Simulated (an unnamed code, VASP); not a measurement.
# Two plane-wave programs on KRbF2

File INCAR:

```
PREC = Accurate
ENCUT = 520
EDIFF = 1E-6
ISMEAR = 0
SIGMA = 0.01
LREAL = F
LASPH = T
NELM = 100
ALGO = Normal
ISIF = 2
LWAVE = F
LCHARG = F
GGA = PE
NBANDS = 24
```

Contents of KPOINTS:

```
Automatic mesh
0
Gamma
  6 6 6
```

File POSCAR:

```
KRbF2
1.0
    2.0109356040      1.1610142123      6.5834865017
   -2.0109356040      1.1610142123      6.5834865017
    0.0000000000     -2.3220284246      6.5834865017
K Rb F
1 1 2
Direct
    1.0000000000      0.0000000000      0.0000000000
    0.5000000000      0.5000000000      0.5000000000
    0.2543184339      0.2543184339      0.2543184339
    0.7456815661      0.7456815661      0.7456815661
```

Input for the unnamed code:

```yaml
crystal:
  lattice:
    - [2.010935604, 1.1610142123, 6.5834865017]
    - [-2.010935604, 1.1610142123, 6.5834865017]
    - [0.0, -2.3220284246, 6.5834865017]
  atoms:
    - { symbol: K, position: [1.0, 0.0, 0.0] }
    - { symbol: Rb, position: [0.5, 0.5, 0.5] }
    - { symbol: F, position: [0.2543184339, 0.2543184339, 0.2543184339] }
    - { symbol: F, position: [0.7456815661, 0.7456815661, 0.7456815661] }
kpoints:
  mp_grid: { grid: [6, 6, 6] }
hamiltonian:
  xc: pbe
scf:
  occupations: { method: fixed }
  n_extra_bands: 5
output:
  forces: true
  stress: true
  eigenvalues: true
```

Alike in both runs: task single point; functional PBE; k mesh 6 × 6 × 6; no spin polarisation.

```csv
,VASP,unnamed code
version,VASP 6.6.1,unnamed code
potentials or method,"VASP PAW PBE potentials, release 64 (K_sv, Rb_sv, F)","plane waves, PAW"
plane-wave cutoff (eV),520,420
occupations,"gaussian, width 0.01 eV",fixed
valence electrons in the cell,32,32
```

|  | VASP | unnamed code | unnamed code less VASP |
| --- | --- | --- | --- |
| gap on the k mesh at the Fermi level (eV) | 5.44 | 5.45 | +0.014 |
| pressure (GPa) | -1.4 | -1.3 | +0.03 |
| rms of the force components (eV/Å) | 0.010 | 0.009 | -0.0004 |

Atom by atom the forces differ by 0.000 eV/Å (rms over components).

Time and hardware:

- unnamed code: 1.8 s of wall time on 2 threads of an Arm Neoverse V1, started by `dft run input.yaml --threads 2 --pin off --max-ram 2764MiB --backend cpu --events-out ev --progress --plain --runs-dir out`.

Each time is that of a single run on a shared host, so it is rough. A run may also have computed things that aren't shown. The unnamed code was a development build.
